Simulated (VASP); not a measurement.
# MgCd2O3 in VASP: further runs, part 2 of 3

VASP 6.6.1. The steps go on from the part before.

## (3) Single point, PBE

This run uses another cell than the first one, of 15.13 Å³/atom.

INCAR reads:

```
PREC = Accurate
ENCUT = 600
EDIFF = 1E-6
ISMEAR = 0
SIGMA = 0.15
LREAL = False
LASPH = True
NELM = 120
ALGO = Normal
ISIF = 2
LWAVE = False
LCHARG = False
GGA = PE
NBANDS = 31
GGA_COMPAT = False
```

KPOINTS reads:

```
Automatic mesh
0
Gamma
  3 3 4
```

POSCAR reads:

```
MgCd2O3
1.0
    2.9087785058     -5.0380127921      0.0015085505
    2.9087785058      5.0380127921      0.0015085505
   -0.0202907911      0.0000000000      3.0970769466
Mg Cd O
1 2 3
Direct
    0.0000000000      0.0000000000      0.0000000000
    0.6668326715      0.3331673285      0.0000000000
    0.3331673285      0.6668326715      0.0000000000
    0.0000000000      0.5000000000      0.5000000000
    0.5000000000      0.0000000000      0.5000000000
    0.5000000000      0.5000000000      0.5000000000
```

Potentials or basis: VASP PAW PBE potentials, release 64 (Mg, Cd, O).

Command:

```sh
> cat potpaw_PBE.64/Mg/POTCAR potpaw_PBE.64/Cd/POTCAR potpaw_PBE.64/O/POTCAR > POTCAR
> mpirun -np 1 vasp_std > vasp.out
```

OUTCAR:

```text
PREC = Accurate
   ENCUT = 600
   EDIFF = 1E-6
   ISMEAR = 0
   LREAL = False
   LASPH = True
   NELM = 120
   ISIF = 2
   GGA = PE

 ion  position               nearest neighbor table
   1  0.000  0.000  0.000-   2 3.36   3 3.36   2 3.36   3 3.36   2 3.36   3 3.36
   2  0.667  0.333  0.000-   4 2.28   5 2.28   6 2.29   6 2.29   5 2.29   4 2.29   1 3.36   3 3.36
                             3 3.36   1 3.36   1 3.36   3 3.36
   3  0.333  0.667  0.000-   5 2.28   4 2.28   6 2.29   6 2.29   5 2.29   4 2.29   1 3.36   2 3.36
                             2 3.36   1 3.36   1 3.36   2 3.36
   4  0.000  0.500  0.500-   3 2.28   2 2.28   2 2.29   3 2.29
   5  0.500  0.000  0.500-   2 2.28   3 2.28   2 2.29   3 2.29
   6  0.500  0.500  0.500-   2 2.29   3 2.29   2 2.29   3 2.29

  LATTYP: Found a base centered monoclinic cell.
 ALAT       =     5.8175577940
 B/A-ratio  =     1.7320026618
 C/A-ratio  =     0.5323786242
 COS(beta)  =    -0.0060328439

  Lattice vectors:

 A1 = (   2.9087785058,  -5.0380127921,   0.0015085505)
 A2 = (   2.9087785058,   5.0380127921,   0.0015085505)
 A3 = (  -0.0202907911,   0.0000000000,   3.0970769466)

Analysis of symmetry for initial positions (statically):
=====================================================================
 Subroutine PRICEL returns:
 Original cell was already a primitive cell.

 Routine SETGRP: Setting up the symmetry group for a
 base centered monoclinic supercell.

 Subroutine GETGRP returns: Found  4 space group operations
 (whereof  4 operations were pure point group operations)
 out of a pool of  4 trial point group operations.

The static configuration has the point symmetry C_2h.

Analysis of symmetry for dynamics (positions and initial velocities):
=====================================================================
 Subroutine PRICEL returns:
 Original cell was already a primitive cell.

 Routine SETGRP: Setting up the symmetry group for a
 base centered monoclinic supercell.

 Subroutine GETGRP returns: Found  4 space group operations
 (whereof  4 operations were pure point group operations)
 out of a pool of  4 trial point group operations.

The dynamic configuration has the point symmetry C_2h.

 Subroutine INISYM returns: Found  4 space group operations
 (whereof  4 operations are pure point group operations),
 and found     1 'primitive' translations

----------------------------------------------------------------------------------------

                                     Primitive cell

  volume of cell :      90.7723

  direct lattice vectors                    reciprocal lattice vectors
     2.908778506 -5.038012792  0.001508550     0.171892875 -0.099245480  0.001126172
     2.908778506  5.038012792  0.001508550     0.171892875  0.099245480  0.001126172
    -0.020290791  0.000000000  3.097076947    -0.000167454  0.000000000  0.322884003

  length of vectors
     5.817436511  5.817436511  3.097143414     0.198489532  0.198489532  0.322884046

  position of ions in fractional coordinates (direct lattice)
     0.000000000  0.000000000  0.000000000
     0.666832672  0.333167328  0.000000000
     0.333167328  0.666832672  0.000000000
[... 45 lines left out ...]
  0.000000  0.000000  0.250000      2.000000
  0.333333 -0.000000  0.250000      4.000000
 -0.333333  0.000000  0.250000      4.000000
  0.333333  0.333333  0.250000      2.000000
 -0.333333  0.333333  0.250000      4.000000
 -0.333333 -0.333333  0.250000      2.000000
  0.000000  0.000000  0.500000      1.000000
  0.333333  0.000000  0.500000      4.000000
  0.333333  0.333333  0.500000      2.000000
 -0.333333  0.333333  0.500000      2.000000
   k-points           NKPTS =     14   k-points in BZ     NKDIM =     14   number of bands    NBANDS=     31
   number of dos      NEDOS =    301   number of ions     NIONS =      6
   total plane-waves  NPLWV =  64512
   dimension x,y,z NGX =    48 NGY =   48 NGZ =   28
   dimension x,y,z NGXF=    96 NGYF=   96 NGZF=   56
   ions per type =               1   2   3
   NGX,Y,Z   is equivalent  to a cutoff of  13.72, 13.72, 15.03 a.u.
   NGXF,Y,Z  is equivalent  to a cutoff of  27.43, 27.43, 30.06 a.u.
 SYSTEM =  unknown system
   PREC   = accura    normal or accurate (medium, high low for compatibility)
   ISTART =      0    job   : 0-new  1-cont  2-samecut
   ICHARG =      2    charge: 1-file 2-atom 10-const
   ISPIN  =      1    spin polarized calculation?
   LNONCOLLINEAR =      F non collinear calculations
   LSORBIT =      F    spin-orbit coupling
   LASPH  =      T    aspherical Exc in radial PAW
   ENCUT  =  600.0 eV  44.10 Ry    6.64 a.u.  11.62 11.62  6.19*2*pi/ulx,y,z
   NELM   =    120;   NELMIN=  2; NELMDL= -5     # of ELM steps
   EDIFF  = 0.1E-05   stopping-criterion for ELM
   LREAL  =      F    real-space projection
   EDIFFG = 0.1E-04   stopping-criterion for IOM
   NSW    =      0    number of steps for IOM
   IBRION =     -1    ionic relax: 0-MD 1-quasi-New 2-CG
   NFREE  =      0    steps in history (QN), initial steepest desc. (CG)
   ISIF   =      2    stress and relaxation
   ISYM   =      2    0-nonsym 1-usesym 2-fastsym
   POTIM  = 0.5000    time-step for ionic-motion
   TEBEG  =    0.0;   TEEND  =   0.0 temperature during run
   PSTRESS=    0.0 pullay stress
   NELECT =      44.0000    total number of electrons
   NUPDOWN=      -1.0000    fix difference up-down
   EMIN   =  10.00;   EMAX   =-10.00  energy-range for DOS
   EFERMI =   0.00;   METHOD = LEGACY
   ISMEAR =     0;   SIGMA  =   0.15  broadening in eV -4-tet -1-fermi 0-gaus
   EFERMI_NEDOS =   21; number of points for ismear=-14 and -15
   IALGO  =     38    algorithm
   IMIX   =      4    mixing-type and parameters
     AMIX     =   0.40;   BMIX     =  1.00
     AMIX_MAG =   1.60;   BMIX_MAG =  1.00
  volume/ion in A,a.u.               =      15.13       102.09
  Fermi-wavevector in a.u.,A,eV,Ry     =   1.286001  2.430189 22.501291  1.653798
  Thomas-Fermi vector in A             =   2.418101
   LORBIT       =      0    0 simple, 1 ext, 2 COOP (PROOUT), +10 PAW based schemes
   GGA     = PE    functional components
   LHFCALC =     F    Hartree Fock is set to
   AEXX    =    0.0000 exact exchange contribution
   IVDW    =     0    specifies the selected vdW correction
   LEPSILON=     F    determine dielectric tensor
   LRPA    =     F    only Hartree local field effects (RPA)
 non-spin polarized calculation
 Gauss-broadening in eV      SIGMA  =   0.15
  energy-cutoff  :      600.00
  volume of cell :       90.77
 maximum number of plane-waves:      3054
 NGX is ok and might be reduce to    48

 number of electron      44.0000003 magnetization

 Free energy of the ion-electron system (eV)
  ---------------------------------------------------
  ext. energy  EPLUGINS =         0.00000000
  ---------------------------------------------------
  free energy    TOTEN  =       -20.89023335 eV

  energy without entropy =      -20.86531054  energy(sigma->0) =      -20.87777195

 E-fermi :   1.7378     XC(G=0): -10.2295

 val. band max:        1.5661187414   @ k =   0.0000   0.0000   0.0000
 cond. band min:       1.8401316875   @ k =   0.3333   0.3333   0.5000
 fundamental gap:      0.2740129461
 Fermi energy:         1.7378384300

 k-point     1 :       0.0000    0.0000    0.0000
  band No.  band energies     occupation
      1     -15.6811      2.00000
      2     -14.8274      2.00000
      3     -14.8206      2.00000
      4      -6.2392      2.00000
      5      -5.5346      2.00000
      6      -5.3401      2.00000
[... 465 lines left out ...]
     30      10.3997      0.00000
     31      10.5285      0.00000

------------------------ aborting loop because EDIFF is reached ----------------------------------------

  FORCE on cell =-STRESS in cart. coord.  units (eV):
  Direction    XX          YY          ZZ          XY          YZ          ZX
  --------------------------------------------------------------------------------------
  -------------------------------------------------------------------------------------
  Total        0.5095934      0.4855287      0.6069891      0.0000000      0.0000000      0.0346646
  in kB        8.9945820      8.5698278     10.7136662      0.0000000      0.0000000      0.6118481
  external PRESSURE =       9.4260253 kB  Pullay stress =       0.0000000 kB

 VOLUME and BASIS-vectors are now :
 -----------------------------------------------------------------------------
  energy-cutoff  :      600.00
  volume of cell :       90.77
      direct lattice vectors                 reciprocal lattice vectors
     2.908778506 -5.038012792  0.001508550     0.171892875 -0.099245480  0.001126172
     2.908778506  5.038012792  0.001508550     0.171892875  0.099245480  0.001126172
    -0.020290791  0.000000000  3.097076947    -0.000167454  0.000000000  0.322884003

 POSITION                                       TOTAL-FORCE (eV/Angst)
 -----------------------------------------------------------------------------------
      0.00000      0.00000      0.00000        -0.000000      0.000000     -0.000000
      2.90878     -1.68101      0.00151         0.000000      0.019265      0.000000
      2.90878      1.68101      0.00151         0.000000     -0.019265     -0.000000
      1.44424      2.51901      1.54929        -0.000000      0.000000     -0.000000
      1.44424     -2.51901      1.54929        -0.000000      0.000000     -0.000000
      2.89863      0.00000      1.55005        -0.000000     -0.000000     -0.000000
 -----------------------------------------------------------------------------------
    total drift:                               -0.000000     -0.000000     -0.000000

  FREE ENERGIE OF THE ION-ELECTRON SYSTEM (eV)
  ---------------------------------------------------
  free  energy   TOTEN  =       -20.8902333488 eV

  energy  without entropy=      -20.8653105447  energy(sigma->0) =      -20.87777195
```

stdout:

```text
POSCAR found type information on POSCAR MgCdO
 POSCAR found :  3 types and       6 ions
 scaLAPACK will be used
 LDA part: xc-table for (Slater+PW92), standard interpolation
 POSCAR, INCAR and KPOINTS ok, starting setup
 FFT: planning ... GRIDC
 FFT: planning ... GRID_SOFT
 FFT: planning ... GRID
 WAVECAR not read
 entering main loop
```

Run time: 84 s. Hardware: 1 thread of Intel Xeon (Emerald Rapids), shared host; peak memory 0.26 GiB.

What came out:

```
Free energy            : -20.8902 eV
Pressure               : 0.9 GPa
Largest force          : 0.019 eV/Å
Band gap on the k mesh : zero (bands 22 and 23 overlap by 0.55 eV)
```

Forces on the atoms (eV/Å):
```
Mg   0.000  0.000  0.000
Cd   0.000  0.019  0.000
Cd   0.000 -0.019  0.000
O    0.000  0.000  0.000
O    0.000  0.000  0.000
O    0.000  0.000  0.000
```

Caveat: the k points lie up to 0.51 Å⁻¹ apart, too coarse for converged energies and pressures of a metal; semilocal functionals underestimate gaps, and a narrow one can read as zero.

## (4) Single point, PBE

This run uses another cell than the first one, of 15.25 Å³/atom.

INCAR reads:

```
SYSTEM = MgCd2O3
PREC     = Accurate       ! precision mode
ENCUT    = 600            ! plane-wave cutoff, eV
EDIFF    = 1E-6           ! SCF threshold, eV
ISMEAR   = 0              ! smearing method
SIGMA    = 0.15           ! smearing width, eV
LREAL    = .FALSE.        ! projectors in reciprocal space
LASPH    = .TRUE.         ! aspherical terms in the spheres
NELM     = 120            ! most SCF steps
ALGO     = Normal         ! electronic algorithm
ISIF     = 2              ! what is computed and relaxed
LWAVE    = .FALSE.        ! write WAVECAR
LCHARG   = .TRUE.         ! write CHGCAR
GGA      = PE             ! functional
LELF     = .TRUE.         ! ELF
LVHAR    = .TRUE.       
NBANDS   = 31             ! bands
GGA_COMPAT= .FALSE.
```

KPOINTS reads:

```
Automatic mesh
0
G
  3 3 3
  0 0 0
```

POSCAR reads:

```
MgCd2O3
1.0
    5.8329986709      0.0000000033      0.0000000000
   -2.9164993383      5.0515250276      0.0000000000
    0.0000000000      0.0000000000      3.1061098433
Mg Cd O
1 2 3
Direct
    0.0000000000      0.0000000000      0.0000000000
    0.3333333333      0.6666666667      0.0000000000
    0.6666666667      0.3333333333      0.0000000000
    0.0000000000      0.5000000000      0.5000000000
    0.5000000000      0.5000000000      0.5000000000
    0.5000000000      0.0000000000      0.5000000000
```

Command:

```sh
> cat potpaw_PBE.64/Mg/POTCAR potpaw_PBE.64/Cd/POTCAR potpaw_PBE.64/O/POTCAR > POTCAR
> mpirun -np 1 vasp_std > vasp.out
```

Run time: 38 s. Hardware: 1 thread of Intel Xeon 8481C, shared host; peak memory 0.25 GiB.

It converged, with:

| Property | Result |
| --- | --- |
| Free energy | -20.7088 eV |
| Pressure | 0.8 GPa |
| Band gap on the k mesh | zero (bands 22 and 23 overlap by 0.02 eV) |

Stress tensor (GPa, compression positive):
```
0.81 0.00 0.00
0.00 0.81 0.00
0.00 0.00 0.91
```

Levels at points of the mesh, in eV from the Fermi level:
```csv
k point,band 19,band 20,band 21,band 22,band 23,band 24,band 25,band 26
"(0.00, 0.00, 0.00)",-0.68,-0.52,-0.52,-0.07,-0.07,2.65,4.91,4.91
```

Caveat: the k points lie up to 0.67 Å⁻¹ apart; semilocal functionals underestimate gaps, and a narrow one can read as zero.

(Part 2 of 3 ends here.)

The gap in the log of VASP goes by the Fermi energy; the results here count the filled bands.